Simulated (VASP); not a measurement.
Wanted: the native input for a VASP 6.6.1 run.

* Task: single point
* Functional: PBEsol
* Potentials or basis: VASP PAW PBE potentials, release 64 (Sn_d)
* Cutoff: 400 eV
* k mesh: 20 × 20 × 20
* Occupations: gaussian, width 0.1 eV
* Spin: no spin polarisation
* Dipole correction: no
* k mesh for the DOS: 30 × 30 × 30
* Occupations for the DOS: tetrahedron
* Further INCAR settings: ALGO = Normal; EDIFF = 1e-06

Crystal: Sn.

```xyz
1
Lattice="-1.4949 1.4949 1.4949 1.4949 -1.4949 1.4949 1.4949 1.4949 -1.4949" Properties=species:S:1:pos:R:3 pbc="T T T"
Sn    0.0000    0.0000    0.0000
```

This isn't the form of Sn at room conditions, which is tetragonal (white tin).

These files were run (other wordings do the same):

POSCAR

```
Sn
1.0
   -1.4949273081      1.4949273081      1.4949273081
    1.4949273081     -1.4949273081      1.4949273081
    1.4949273081      1.4949273081     -1.4949273081
Sn
1
Direct
    0.0000000000      0.0000000000      0.0000000000
```

INCAR.step1

```
SYSTEM = Sn
PREC = Accurate
ENCUT = 400
EDIFF = 1E-6
ISMEAR = 0
SIGMA = 0.1
LREAL = .FALSE.
LASPH = .TRUE.
NELM = 120
ALGO = Normal
ISIF = 2
LWAVE = .FALSE.
LCHARG = .TRUE.
GGA = PS
NBANDS = 13
GGA_COMPAT = .FALSE.
NEDOS = 2001
LORBIT = 11
```

KPOINTS.step1

```
regular mesh
0
G
  20 20 20
  0 0 0
```

INCAR.step2

```
SYSTEM = Sn
PREC = Accurate
ENCUT = 400
EDIFF = 1E-6
ISMEAR = -5
SIGMA = 0.1
LREAL = .FALSE.
LASPH = .TRUE.
NELM = 120
ALGO = Normal
ISIF = 2
LWAVE = .FALSE.
LCHARG = .FALSE.
GGA = PS
LORBIT = 11
NEDOS = 2001
ICHARG = 11
GGA_COMPAT = .FALSE.
```

KPOINTS.step2

```
regular mesh
0
G
  30 30 30
  0 0 0
```

Potentials or basis: VASP PAW PBE potentials, release 64 (Sn_d).

Command:

```console
$ cat potpaw_PBE.64/Sn_d/POTCAR > POTCAR
$ cp INCAR.step1 INCAR
$ cp KPOINTS.step1 KPOINTS
$ mpirun -np 1 vasp_std > vasp.out
$ cp INCAR.step2 INCAR
$ cp KPOINTS.step2 KPOINTS
$ mpirun -np 1 vasp_std > vasp.out
```

It gave:

- Valence electrons inside the program's atomic spheres: Sn 13.36

It used 130 s of CPU time on 1 thread of Intel Xeon 8481C (shared host).
